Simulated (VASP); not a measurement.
PdPt2S6: single point with PBE

Crystal: PdPt2S6.

```
Pd Pt S
1.0
     6.18462    0.00000    0.00000
    -3.09231    5.35604    0.00000
     0.00000    0.00000    6.31691
Pd Pt S
1 2 6
Direct
  0.00000 0.00000 0.00000
  0.66667 0.33333 0.00000
  0.33333 0.66667 0.00000
  0.00000 0.33376 0.19490
  0.66624 0.66624 0.19490
  0.33376 0.00000 0.19490
  0.33376 0.33376 0.80510
  0.00000 0.66624 0.80510
  0.66624 0.00000 0.80510
```

* Program: VASP 6.6.1
* Task: single point
* Functional: PBE
* Potentials or basis: VASP PAW PBE potentials, release 64 (Pd, Pt, S)
* Cutoff: 520 eV
* k mesh: 6 × 6 × 4
* Occupations: gaussian, width 0.02 eV
* Spin: no spin polarisation
* Dipole correction: no
* Further INCAR settings: ALGO = Normal; EDIFF = 1e-06; NBANDS = 43

```yaml
Pressure: -0.3 GPa
Largest_force: 0.034 eV/Å
Band_gap_on_the_k_mesh: 1.17 eV (least direct gap 1.31 eV)
```

Forces on the atoms (eV/Å):
```
Pd   0.000  0.000  0.000
Pt   0.000  0.000  0.000
Pt   0.000  0.000  0.000
S   -0.004  0.008 -0.033
S   -0.004 -0.008 -0.033
S    0.009  0.000 -0.033
S    0.004  0.008  0.033
S    0.004 -0.008  0.033
S   -0.009  0.000  0.033
```

Stress tensor (GPa, compression positive):
```
-0.37  0.00  0.00
 0.00 -0.37  0.00
 0.00  0.00 -0.21
```

Levels at points of the mesh, in eV from the valence-band top:
| k point | band 29 | band 30 | band 31 | band 32 | band 33 | band 34 | band 35 | band 36 | band 37 | band 38 |
| --- | --- | --- | --- | --- | --- | --- | --- | --- | --- | --- |
| (0.00, 0.00, 0.00) | -0.86 | -0.86 | -0.40 | -0.40 | -0.38 | 1.29 | 1.29 | 1.80 | 1.80 | 2.78 |
| (0.50, 0.00, 0.00) | -1.07 | -0.96 | -0.78 | -0.18 | 0.00 | 1.35 | 1.59 | 1.85 | 2.15 | 2.33 |
| (0.00, 0.00, 0.50) | -0.97 | -0.97 | -0.83 | -0.42 | -0.42 | 1.59 | 1.59 | 2.12 | 2.12 | 2.85 |
| (0.50, 0.00, 0.50) | -0.90 | -0.85 | -0.55 | -0.49 | -0.32 | 1.31 | 1.51 | 1.83 | 2.02 | 2.47 |

Wall time 7.3 min on 1 thread of Intel(R) Xeon(R) Platinum 8259CL CPU @ 2.50GHz (Skylake/Cascade Lake) (shared host), peak memory 0.44 GiB.

Caveat: spin-orbit coupling is left out, which moves the levels of the heavy elements; this functional lacks dispersion, which binds layers or chains, so the pressure and a relaxed spacing across them are unreliable. A k mesh can miss the band edges.
